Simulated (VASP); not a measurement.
Input of a VASP 6.6.1 run:

File INCAR:

```
SYSTEM = Rh
  PREC = Accurate
  ENCUT = 520
  EDIFF = 1E-8
  ISMEAR = -1
  SIGMA = 0.05
  LREAL = .False.
  LASPH = .True.
  NELM = 80
  ALGO = Normal
  ISIF = 2
  LWAVE = .False.
  LCHARG = .False.
  GGA = PE
  LEFG = .True.
  NBANDS = 14
```

The input KPOINTS:

```
regular mesh
0
Gamma
  16 16 16
  0 0 0
```

File POSCAR:

```
Rh
1.0
   -1.5479160187      1.5479160187      1.5479160187
    1.5479160187     -1.5479160187      1.5479160187
    1.5479160187      1.5479160187     -1.5479160187
Rh
1
Direct
    0.0000000000      0.0000000000      0.0000000000
```

Potentials or basis: VASP PAW PBE potentials, release 64 (Rh_pv).

The run is started by

```sh
$ cat potpaw_PBE.64/Rh_pv/POTCAR > POTCAR
$ mpirun -np 1 vasp_std > vasp.out
```

(1) Estimate the pressure.

## Answers

(1) -5.4 GPa.

Caveat: without QUAD_EFG the Cq values of the log hold for a quadrupole moment of 1 mb, not for the nuclei.

Time and hardware: the VASP run behind this took 41 s on one MPI rank of AMD EPYC 7R13. The host was shared with other jobs.
